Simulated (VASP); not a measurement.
LiF:

```
Li F
1.0
     3.32926    0.00000    0.00000
    -1.66463    2.88323    0.00000
     0.00000    0.00000    4.09576
Li F
2 2
Direct
  0.33333 0.66667 0.25000
  0.66667 0.33333 0.75000
  0.66667 0.33333 0.25000
  0.33333 0.66667 0.75000
```

- Program: VASP 6.6.1
- Task: relaxation of cell and atoms
- Functional: r2SCAN
- Potentials or basis: VASP PAW PBE potentials, release 64 (Li_sv, F)
- Cutoff: 600 eV
- k mesh: 12 × 12 × 6
- Occupations: fermi-dirac, width 0.02 eV
- Spin: no spin polarisation

At the start: pressure -3.8 GPa; volume 9.83 Å³/atom.

Question: Where does the relaxation end?

Answer: Over 7 steps the energy falls by 8.4 meV/atom and the volume is 9.20 Å³/atom (-6.4 %); space group P6_3/mmc (No. 194, to 0.1 Å) before and after.

The path:
```csv
step,energy change (eV),largest force (eV/Å),pressure (GPa),volume (Å³)
1,0.0000,0.0000,-3.79,39.32
2,-0.0247,0.0000,-2.03,38.01
3,-0.0328,0.0000,-0.38,37.00
4,-0.0331,0.0000,0.07,36.76
5,-0.0331,0.0000,-0.03,36.81
6,-0.0333,0.0000,-0.02,36.81
7,-0.0336,0.0000,0.00,36.82
```

Final structure:
```
CELL_PARAMETERS angstrom
3.27193 0.00000 0.00000
-1.63597 2.83358 0.00000
0.00000 0.00000 3.97111
ATOMIC_POSITIONS crystal
Li 0.33333 0.66667 0.25000
Li 0.66667 0.33333 0.75000
F 0.66667 0.33333 0.25000
F 0.33333 0.66667 0.75000
```

Caveat: the cutoff is under 1.25 times the usual one of these potentials, so pressure, stress and relaxed cells hold a basis-set (Pulay) error; the PAW data sets were made with another functional, which shifts forces and pressure a little.

Time and hardware: the r2SCAN cell relaxation behind this (4 atoms in its input) took 12 min of wall time on one MPI rank of Intel Xeon 8259CL. Command: `mpirun -np 1 vasp_std > vasp.out`. The host was shared with other jobs, which can slow a run.
